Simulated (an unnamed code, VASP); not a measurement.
## One calculation of Ga3BSb2, two programs

```
Ga B Sb
1.0
     6.28626    0.00000    0.00000
    -3.14313    5.44406    0.00000
     0.00000    0.00000    3.45238
Ga B Sb
3 1 2
Direct
  0.00000 0.50000 0.50000
  0.50000 0.00000 0.50000
  0.50000 0.50000 0.50000
  0.00000 0.00000 0.00000
  0.66667 0.33333 0.00000
  0.33333 0.66667 0.00000
```

Change from the starting cell: species swapped into the LuB2Os3 type (P6/mmm, No. 191).

Alike in both runs: task relaxation of cell and atoms; functional PBE; k mesh 3 × 3 × 6; occupations gaussian, width 0.1 eV; no spin polarisation.

```csv
,VASP,unnamed code
version,VASP 6.6.1,unnamed code
potentials or method,"VASP PAW PBE potentials, release 64 (Ga_d, B, Sb), cutoff 600 eV","scalar-relativistic, plane waves, PAW"
valence electrons in the cell,52,72
```

```tsv
	VASP	unnamed code	unnamed code less VASP
gap on the k mesh at the Fermi level, each at its own relaxed structure (eV)	none	none	-
relaxed volume (Å³/atom)	23.00	23.84	+0.834
relaxed cell length with the largest relative difference (Å)	5.567	5.907	+0.3407
```

A gap of «none» marks a metal or a gap that the smearing closes. One of these differences is far larger than is usual between the two programs; its cause wasn't traced. VASP's potentials hold 52 valence electrons a cell and the unnamed code's 72, so a difference there can come from the potentials and not from the codes.

The k mesh is coarse, so the values compare programs but aren't converged. Neither program's run includes spin-orbit coupling. Noted on VASP's run: the volume moved by over 15 %.

How long it took:

|  | VASP | unnamed code |
| --- | --- | --- |
| wall time | not given | 60 s |
| run on | 1 core | 1 thread |
| processor | Intel Xeon 8259CL | AMD EPYC 9R45 (Zen 5) |
| launch command | `mpirun -np 1 vasp_std > vasp.out` | `dft run input.yaml --threads 1 --pin off --max-ram 2560MiB --backend cpu --events-out ev --progress --plain --runs-dir out` |

Each run was timed once on a shared host, so it is rough. The unnamed code's time covers its whole relaxation, of 26 steps. The unnamed code was a development build.
